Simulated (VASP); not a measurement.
# Al2O3 (P1) in VASP: a series of runs, part 2 of 2

VASP 6.6.1.

### Step 3. Single point, PBE (atoms moved at random)

The input, INCAR:

```
GGA      = PE             # functional
ISMEAR   = 0              # smearing method
SIGMA    = 0.03           # smearing width, eV
LWAVE    = False          # write WAVECAR
LCHARG   = False          # write CHGCAR
ISIF     = 2              # what is computed and relaxed
ISYM     = 0            
PREC     = Accurate       # precision mode
LASPH    = True           # aspherical terms in the spheres
LREAL    = False          # projectors in reciprocal space
ALGO     = Normal         # electronic algorithm
EDIFF    = 1E-7           # SCF threshold, eV
NELM     = 120            # most SCF steps
GGA_COMPAT= False        
ENCUT    = 640            # plane-wave cutoff, eV
EFERMI   = MIDGAP
```

The input, KPOINTS:

```
k-points
0
Gamma
  2 2 3
```

The input, POSCAR:

```
Al2O3
1.0
    4.7605000000      2.7484759564      8.6637333334
   -4.7605000000      2.7484759564      8.6637333334
    0.0000000000     -2.7484759565      4.3318666667
Al O
16 24
Direct
    0.4233300000      0.4267760000      0.8638830000
    0.4256760000      0.9282170000      0.8518830000
    0.9241920000      0.4279970000      0.8387520000
    0.9183110000      0.9328400000      0.8465470000
    0.3266150000      0.3190460000      0.6446590000
    0.3319660000      0.8199170000      0.6427620000
    0.8234950000      0.3207240000      0.6508060000
    0.8224410000      0.8258010000      0.6449040000
    0.0676400000      0.0705430000      0.1629510000
    0.0762400000      0.5744850000      0.1378150000
    0.5723760000      0.0752470000      0.1496620000
    0.5740620000      0.5773670000      0.1433520000
    0.1761260000      0.1769870000      0.3667040000
    0.1846920000      0.6749660000      0.3373440000
    0.6722830000      0.1805990000      0.3596260000
    0.6743390000      0.6813130000      0.3512610000
    0.0333920000      0.3713430000      0.4395390000
    0.0318980000      0.8707010000      0.4501940000
    0.5304270000      0.3719270000      0.4479560000
    0.5268620000      0.8812980000      0.4451680000
    0.3734860000      0.2216530000      0.0589670000
    0.3766290000      0.7194280000      0.0492550000
    0.8787270000      0.2157550000      0.0611590000
    0.8729870000      0.7202140000      0.0639640000
    0.2189610000      0.0296310000      0.7514250000
    0.2173810000      0.5304650000      0.7613840000
    0.7227210000      0.0269250000      0.7538400000
    0.7188790000      0.5239070000      0.7632790000
    0.4721180000      0.1303050000      0.5467430000
    0.4716790000      0.6234610000      0.5488120000
    0.9727230000      0.1260920000      0.5486260000
    0.9738430000      0.6274210000      0.5535410000
    0.1235960000      0.2818650000      0.9392500000
    0.1227240000      0.7839290000      0.9331550000
    0.6198170000      0.2803080000      0.9434370000
    0.6264460000      0.7790390000      0.9388300000
    0.2721830000      0.4714440000      0.2556860000
    0.2770290000      0.9704230000      0.2519840000
    0.7699360000      0.4722020000      0.2474830000
    0.7757020000      0.9711920000      0.2497280000
```

Potentials or basis: VASP PAW PBE potentials, release 64 (Al, O).

Started as:

```
$ cat potpaw_PBE.64/Al/POTCAR potpaw_PBE.64/O/POTCAR > POTCAR
$ mpirun -np 8 vasp_std > vasp.out
```

OUTCAR:

```text
GGA = PE
   ISMEAR = 0
   ISIF = 2
   ISYM = 0
   PREC = Accurate
   LASPH = True
   LREAL = False
   EDIFF = 1E-7
   NELM = 120
   ENCUT = 640
   EFERMI = MIDGAP

 ion  position               nearest neighbor table
   1  0.423  0.427  0.864-  35 1.81  37 1.83  30 1.86  21 1.98  26 1.99  19 2.02   5 2.72  10 2.74
                            11 2.78  12 2.85   5 3.15   6 3.18   7 3.22
   2  0.426  0.928  0.852-  38 1.85  36 1.86  29 1.89  20 1.94  25 1.99  22 2.01   6 2.66  12 2.78
                            11 2.78   9 2.84   5 3.16   6 3.20   8 3.21
   3  0.924  0.428  0.839-  32 1.88  33 1.88  39 1.90  28 1.92  17 1.95  23 2.00   7 2.62  10 2.78
                            12 2.79   9 2.84   8 3.23   5 3.26   7 3.29
[... 1165 lines left out ...]
  in kB       82.3613495     80.4434576     67.9310949      9.6568879     -1.6627316     -7.5244377
  external PRESSURE =      76.9119673 kB  Pullay stress =       0.0000000 kB

 VOLUME and BASIS-vectors are now :
 -----------------------------------------------------------------------------
  energy-cutoff  :      640.00
  volume of cell :      340.07
      direct lattice vectors                 reciprocal lattice vectors
     4.760500000  2.748475956  8.663733333     0.105030984  0.060639667  0.038474561
    -4.760500000  2.748475956  8.663733333    -0.105030984  0.060639667  0.038474561
     0.000000000 -2.748475957  4.331866667     0.000000000 -0.242558668  0.076949121

 POSITION                                       TOTAL-FORCE (eV/Angst)
 -----------------------------------------------------------------------------------
     -0.01640     -0.03787     11.10732        -0.155863      0.514534     -1.094590
     -2.39235      1.37976     15.42001        -0.648470     -0.144506      0.095365
      2.36214      1.41117     15.34837         0.531856     -0.318786      1.344047
     -0.06917      2.76113     19.70501         1.598601     -0.328988      0.725445
      0.03603      0.00275      8.38641        -1.391666     -0.780783      0.745985
     -2.32289      1.39931     12.76397        -1.621384     -0.347203     -0.793654
[... 32 lines left out ...]
      1.41736      2.73379     11.83362         0.807127     -0.079870      1.211240
     -0.93063      4.11492     16.21641        -0.348244      0.008563      0.486028
 -----------------------------------------------------------------------------------
    total drift:                               -0.000105      0.000312      0.000040

  FREE ENERGIE OF THE ION-ELECTRON SYSTEM (eV)
  ---------------------------------------------------
  free  energy   TOTEN  =      -298.1628361424 eV

  energy  without entropy=     -298.1628361424  energy(sigma->0) =     -298.16283614
```

OSZICAR:

```text
N       E                     dE             d eps       ncg     rms          rms(c)
DAV:   1     0.121570665016E+04    0.12157E+04   -0.11592E+05  1920   0.181E+03
DAV:   2    -0.250648418658E+03   -0.14664E+04   -0.14327E+04  2296   0.357E+02
DAV:   3    -0.329794545658E+03   -0.79146E+02   -0.78814E+02  2280   0.878E+01
DAV:   4    -0.330746843562E+03   -0.95230E+00   -0.94940E+00  2264   0.105E+01
DAV:   5    -0.330762390953E+03   -0.15547E-01   -0.15529E-01  2240   0.129E+00    0.354E+01
DAV:   6    -0.297980115909E+03    0.32782E+02   -0.14252E+02  2184   0.334E+01    0.122E+01
DAV:   7    -0.298080489619E+03   -0.10037E+00   -0.30646E+00  2304   0.498E+00    0.662E+00
DAV:   8    -0.298131133046E+03   -0.50643E-01   -0.24586E-01  2264   0.216E+00    0.184E+00
DAV:   9    -0.298159611323E+03   -0.28478E-01   -0.71760E-02  2272   0.105E+00    0.532E-01
DAV:  10    -0.298162829920E+03   -0.32186E-02   -0.95713E-03  2280   0.341E-01    0.279E-01
DAV:  11    -0.298162648344E+03    0.18158E-03   -0.30048E-03  2272   0.231E-01    0.147E-01
DAV:  12    -0.298162841985E+03   -0.19364E-03   -0.63216E-04  2184   0.901E-02    0.260E-02
DAV:  13    -0.298162835163E+03    0.68224E-05   -0.11298E-04  2288   0.416E-02    0.101E-02
DAV:  14    -0.298162835855E+03   -0.69236E-06   -0.19614E-05  2248   0.150E-02    0.636E-03
DAV:  15    -0.298162836226E+03   -0.37058E-06   -0.25243E-06  2264   0.571E-03    0.250E-03
DAV:  16    -0.298162836142E+03    0.83290E-07   -0.83940E-07  2232   0.349E-03
   1 F= -.29816284E+03 E0= -.29816284E+03  d E =0.000000E+00
```

stdout:

```text
POSCAR found type information on POSCAR AlO
 POSCAR found :  2 types and      40 ions
 scaLAPACK will be used
 -----------------------------------------------------------------------------
|                                                                             |
|           W    W    AA    RRRRR   N    N  II  N    N   GGGG   !!!           |
|           W    W   A  A   R    R  NN   N  II  NN   N  G    G  !!!           |
[... 24 lines left out ...]
 -----------------------------------------------------------------------------

 LDA part: xc-table for (Slater+PW92), standard interpolation
 POSCAR, INCAR and KPOINTS ok, starting setup
 FFT: planning ... GRIDC
 FFT: planning ... GRID_SOFT
 FFT: planning ... GRID
 WAVECAR not read
 entering main loop
```

It took 97 s on 8 MPI ranks of AMD EPYC 9R45 (Zen 5), shared host; peak memory 0.25 GiB.

What came out:

```yaml
Free_energy: -298.1628 eV
Pressure: 7.7 GPa
Largest_force: 2.086 eV/Å
Band_gap_on_the_k_mesh: 5.89 eV
```

Forces on the atoms (eV/Å):
```
Al  -0.156  0.515 -1.095
Al  -0.648 -0.145  0.095
Al   0.532 -0.319  1.344
Al   1.599 -0.329  0.725
Al  -1.392 -0.781  0.746
Al  -1.621 -0.347 -0.794
Al  -0.427  0.521 -0.448
Al   1.005  0.312  0.026
Al   0.679  1.263  0.820
Al  -1.050 -0.654  0.568
Al  -0.334  0.396  0.350
Al   0.543 -0.873  0.074
Al   0.374  0.827 -1.568
Al  -1.148 -1.607 -0.433
Al   0.819  0.477 -0.491
Al   0.947 -0.179 -0.402
O   -1.514 -0.469  0.198
O   -0.444 -0.004 -0.537
O   -1.056  0.009 -0.091
O    0.745 -0.467 -0.921
O    0.285  0.091  0.083
O    0.314  0.500  0.453
O   -1.103  0.072 -0.891
O   -0.276  0.116 -0.168
O    0.669 -0.490  0.558
O    1.056  1.598 -0.826
O   -0.444  0.210 -0.488
O   -0.080  1.295 -0.813
O    0.752 -0.732 -0.306
O   -0.437 -0.003  0.890
O   -0.429 -0.609  0.199
O   -0.074 -0.268 -0.629
O    0.239 -0.197 -0.130
O    0.575 -0.240  0.493
O    0.755  0.153  0.723
O   -0.613 -0.248 -0.014
O    0.491  0.364  0.750
O    0.410  0.313  0.252
O    0.807 -0.080  1.211
O   -0.348  0.009  0.486
```

Stress tensor (GPa, compression positive):
```
 8.24  0.97 -0.75
 0.97  8.04 -0.17
-0.75 -0.17  6.79
```

Caveat: the k points lie up to 0.53 Å⁻¹ apart; the cell differs from its parent crystal (atoms moved at random); forces of over 1 eV/Å act on the atoms, so gaps and moduli don't describe the material at rest.
